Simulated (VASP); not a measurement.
Here is a VASP 6.6.1 calculation.

File POSCAR:

```
BeH2
1.0
    0.0000000000      1.9749473532      1.9749473532
    1.9749473532      0.0000000000      1.9749473532
    1.9749473532      1.9749473532      0.0000000000
Be H
1 2
Direct
    0.0000000000      0.0000000000      0.0000000000
    0.2500000000      0.2500000000      0.2500000000
    0.7500000000      0.7500000000      0.7500000000
```

The input INCAR.step1:

```
SYSTEM = BeH2
PREC = Accurate
ENCUT = 520
ISMEAR = -1
SIGMA = 0.02
LREAL = .False.
LASPH = .True.
NELM = 80
NBANDS = 9
GGA = PE
ALGO = Normal
EDIFF = 1E-4
LWAVE = .True.
LCHARG = .False.
```

Contents of INCAR.step2:

```
SYSTEM = BeH2
PREC = Accurate
ENCUT = 520
EDIFF = 1E-6
ISMEAR = -1
SIGMA = 0.02
LREAL = .False.
LASPH = .True.
NELM = 80
ALGO = Normal
ISIF = 2
LWAVE = .False.
LCHARG = .False.
METAGGA = R2SCAN
LMIXTAU = .True.
NBANDS = 9
ISTART = 1
```

The input KPOINTS:

```
Automatic mesh
0
Gamma
  8 8 8
  0 0 0
```

Potentials or basis: VASP PAW PBE potentials, release 64 (Be, H).

Launch:

```console
$ cat potpaw_PBE.64/Be/POTCAR potpaw_PBE.64/H/POTCAR > POTCAR
$ cp INCAR.step1 INCAR
$ mpirun -np 1 vasp_std > vasp.out
$ cp INCAR.step2 INCAR
$ mpirun -np 1 vasp_std > vasp.out
```

(1) Estimate the pressure.

(2) Estimate the band gap on the k mesh.

Answers

(1) -0.7 GPa.

(2) zero (band 2 reaches 9.38 eV, above the bottom of band 3 at 4.57 eV).

Caveat: the PAW data sets were made with another functional, which shifts forces and pressure a little.

The r2SCAN single point behind this (3 atoms in its input) took 20 s of wall time on one MPI rank of Intel Xeon 6975P-C. The host was shared, so the time is rough.
